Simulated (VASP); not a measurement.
Here is a VASP 6.6.1 calculation.

File INCAR:

```
SYSTEM = S
PREC = Accurate
ENCUT = 520
EDIFF = 1E-6
ISMEAR = 0
SIGMA = 0.15
LREAL = .False.
LASPH = .True.
NELM = 60
ALGO = Normal
ISIF = 2
LWAVE = .False.
LCHARG = .True.
GGA = PS
LELF = .True.
LVHAR = .True.
NBANDS = 9
```

KPOINTS

```
Automatic mesh
0
Gamma
  20 20 20
  0 0 0
```

Contents of POSCAR:

```
S
1.0
    0.0000000000      1.9444915854      2.0940678612
    1.9444915854      0.0000000000      2.0940678612
    1.9444915854      1.9444915854      0.0000000000
S
1
Direct
    0.0000000000      0.0000000000      0.0000000000
```

Potentials or basis: VASP PAW PBE potentials, release 64 (S).

The run is started by

```console
$ cat potpaw_PBE.64/S/POTCAR > POTCAR
$ mpirun -np 1 vasp_std > vasp.out
```

Predict the pressure.

-5.0 GPa.

Estimate the band gap on the k mesh.

zero (bands 3 and 4 overlap by 6.01 eV).

Stress tensor (GPa, compression positive):
```
-7.09  0.00  0.00
 0.00 -7.09  0.00
 0.00  0.00 -0.74
```

Caveat: the cell differs from its parent crystal (strain -0.025 along x and y, +0.050 along z); the stress differs along the axes, from -7 to -1 GPa; the PAW data sets were made with another functional, which shifts forces and pressure a little.

Run time: the PBEsol single point behind this took 44 s (wall time) on one MPI rank of Intel Xeon Platinum 8259CL (Skylake/Cascade Lake). The host was shared, so the time is rough.
